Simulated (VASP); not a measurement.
BP, 2 atoms in the cell. It takes space group R3m (No. 160, trigonal). Conventional cell: a = 3.368 Å, b = 3.368 Å, c = 7.796 Å, α = 90.00°, β = 90.00°, γ = 120.00°. B (site symmetry 3m) has 4 P at 1.97 to 2.04 Å within 2.6 Å. Within 2.6 Å of P (site symmetry 3m) lie 4 B at 1.97 to 2.04 Å.  This cell differs from its parent crystal: epitaxial 111 strain +5.0%.

| Property | Result |
| --- | --- |
| Program | VASP 6.6.1 |
| Task | single point |
| Functional | HSE06 |
| Potentials or basis | VASP PAW PBE potentials, release 64 (B, P) |
| Cutoff | 520 eV |
| k mesh | 6 × 6 × 6 |
| Occupations | gaussian, width 0.01 eV |
| Spin | no spin polarisation |
| Dipole correction | no |
| Grid for exact exchange (PRECFOCK) | Normal |
| Further INCAR settings | ALGO = Normal; EDIFF = 1e-06; NBANDS = 11 |
| Share of exact exchange | 0.25 |
| Screening parameter | 0.2079 1/Å |

Potentials or basis: VASP PAW PBE potentials, release 64 (B, P).

Run with:

```bash
$ cat potpaw_PBE.64/B/POTCAR potpaw_PBE.64/P/POTCAR > POTCAR
$ cp INCAR.step1 INCAR
$ mpirun -np 1 vasp_std > vasp.out
$ cp INCAR.step2 INCAR
$ mpirun -np 1 vasp_std > vasp.out
```

Hardware: 1 thread of Intel(R) Xeon(R) Platinum 8259CL CPU @ 2.50GHz (Skylake/Cascade Lake), on a shared host.

**Question.** Estimate the wall time of this run.

**Answer.** Wall time 13 min on 1 thread of Intel(R) Xeon(R) Platinum 8259CL CPU @ 2.50GHz (Skylake/Cascade Lake), with other jobs on the host, peak memory 0.25 GiB. Counts: k points 32.
